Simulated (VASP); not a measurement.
Set up this calculation in VASP 6.6.1, as the native input.

```
Task                               : single point
Functional                         : PBE-based screened hybrid with 5 % exact exchange
Potentials or basis                : VASP PAW PBE potentials, release 64 (Ga_d, P, In_d)
Cutoff                             : 400 eV
k mesh                             : 4 × 4 × 2
Occupations                        : gaussian, width 0.01 eV
Spin                               : no spin polarisation
Dipole correction                  : no
Grid for exact exchange (PRECFOCK) : Normal
Share of exact exchange            : 0.05
Further INCAR settings             : ALGO = Normal; EDIFF = 1e-06; NBANDS = 26
Screening parameter                : 0.2078 1/Å
```

The system is InGaP2.

```
Ga P In
1.0
     4.00433    0.00000    0.00000
     0.00000    4.00433    0.00000
     0.00000    0.00000    5.71260
Ga P In
1 2 1
Cartesian
  0.0000 0.0000 0.0000
  0.0000 2.0022 1.3062
  2.0022 0.0000 4.4064
  2.0022 2.0022 2.8563
```

These files were run (other wordings do the same):

POSCAR

```
InGaP2
1.0
    4.0043302189      0.0000000000      0.0000000000
    0.0000000000      4.0043302189      0.0000000000
    0.0000000000      0.0000000000      5.7125965203
Ga P In
1 2 1
Direct
    0.0000000000      0.0000000000      0.0000000000
    0.0000000000      0.5000000000      0.2286480184
    0.5000000000      0.0000000000      0.7713519816
    0.5000000000      0.5000000000      0.5000000000
```

INCAR.step1

```
SYSTEM = InGaP2
PREC = Accurate ; ENCUT = 400
EDIFF = 1E-5 ; ISMEAR = 0
SIGMA = 0.01 ; LREAL = .False.
LASPH = .True. ; NELM = 120
ALGO = Normal ; ISIF = 2
LWAVE = .True. ; GGA = PE
NBANDS = 26 ; GGA_COMPAT = .False.
```

INCAR.step2

```
SYSTEM = InGaP2
PREC = Accurate ; ENCUT = 400
EDIFF = 1E-6 ; ISMEAR = 0
SIGMA = 0.01 ; LREAL = .False.
LASPH = .True. ; NELM = 120
ALGO = Normal ; ISIF = 2
LWAVE = .False. ; LCHARG = .True.
GGA = PE ; LHFCALC = .True.
AEXX = 0.05 ; HFSCREEN = 0.2078
PRECFOCK = Normal ; LELF = .True.
LVHAR = .True. ; ISTART = 1
NBANDS = 26 ; GGA_COMPAT = .False.
```

KPOINTS

```
Automatic mesh
0
Gamma
  4 4 2
  0 0 0
```

Potentials or basis: VASP PAW PBE potentials, release 64 (Ga_d, P, In_d).

Launch:

```bash
$ cat potpaw_PBE.64/Ga_d/POTCAR potpaw_PBE.64/P/POTCAR potpaw_PBE.64/In_d/POTCAR > POTCAR
$ cp INCAR.step1 INCAR
$ mpirun -np 1 vasp_std > vasp.out
$ cp INCAR.step2 INCAR
$ mpirun -np 1 vasp_std > vasp.out
```

Results of the run:

```
Pressure               : 1.5 GPa
Largest force          : 0.004 eV/Å
Band gap on the k mesh : 1.08 eV
```

Caveat: the k points lie up to 0.55 Å⁻¹ apart; the PAW data sets were made with another functional, which shifts forces and pressure a little; spin-orbit coupling is left out, which moves the levels of the heavy elements.

Run time: 9.5 min on 1 thread of Intel(R) Xeon(R) Platinum 8259CL CPU @ 2.50GHz (Skylake/Cascade Lake), on a shared host, peak memory 0.31 GiB.
